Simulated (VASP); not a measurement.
# Os: relaxation of cell and atoms with LDA

The system is Os.

```
Os
1.0
    -1.52356    1.52356    1.52356
     1.52356   -1.52356    1.52356
     1.52356    1.52356   -1.52356
Os
1
Direct
  0.00000 0.00000 0.00000
```

This isn't the form of Os at room conditions, which is hcp.

| Property | Result |
| --- | --- |
| Program | VASP 6.6.1 |
| Task | relaxation of cell and atoms |
| Functional | LDA |
| Potentials or basis | VASP PAW LDA potentials, release 64 (Os) |
| Cutoff | 600 eV |
| k mesh | 16 × 16 × 16 |
| Occupations | fermi-dirac, width 0.15 eV |
| Spin | no spin polarisation |
| Dipole correction | no |
| Further INCAR settings | ALGO = Normal; EDIFF = 1e-07; IBRION = 2; EDIFFG = -0.001; NSW = 80; ISIF = 3 |

```json
{
  "Relaxed volume": "14.22 Å³/atom",
  "Relaxed cell": "a = 2.644 Å, b = 2.644 Å, c = 2.644 Å, α = 109.47°, β = 109.47°, γ = 109.47°",
  "Space group after relaxing (to 0.1 Å)": "Im-3m (No. 229)",
  "Energy gained by relaxing": "0.5 meV/atom",
  "Ionic steps": "13",
  "Pressure after relaxing": "0.0 GPa",
  "Band gap on the k mesh": "zero (bands 4 and 5 overlap by 4.57 eV)"
}
```

The path:
```tsv
step	energy change (eV)	largest force (eV/Å)	pressure (GPa)	volume (Å³)
1	0.0000	0.0000	2.16	14.15
2	0.0080	0.0000	-8.38	14.54
3	-0.0005	0.0000	-0.02	14.22
4	-0.0005	0.0000	0.02	14.22
5	-0.0005	0.0000	0.02	14.22
6	-0.0005	0.0000	0.02	14.22
7	-0.0005	0.0000	0.02	14.22
8	-0.0005	0.0000	0.02	14.22
9	-0.0005	0.0000	0.02	14.22
10	-0.0005	0.0000	0.02	14.22
11	-0.0005	0.0000	0.02	14.22
12	-0.0005	0.0000	0.01	14.22
13	-0.0005	0.0000	0.01	14.22
```

Final structure:
```
Os
1.0
    -1.52625    1.52625    1.52625
     1.52625   -1.52625    1.52625
     1.52625    1.52625   -1.52625
Os
1
Cartesian
  -1.5263 1.5263 1.5263
```

Levels at points of the mesh, in eV from the Fermi level:
```tsv
k point	band 2	band 3	band 4	band 5	band 6	band 7
(0.00, 0.00, 0.00)	-3.44	-3.44	-3.44	-0.09	-0.09	16.29
(0.50, 0.00, 0.00)	-5.55	-0.23	-0.11	0.57	3.35	9.23
(0.50, 0.50, 0.50)	-7.50	2.49	2.49	2.49	8.04	8.04
```

Wall time 69 s on 1 thread of Intel Xeon 8259CL (shared host), peak memory 0.15 GiB.

Caveat: spin-orbit coupling is left out, which moves the levels of the heavy elements.
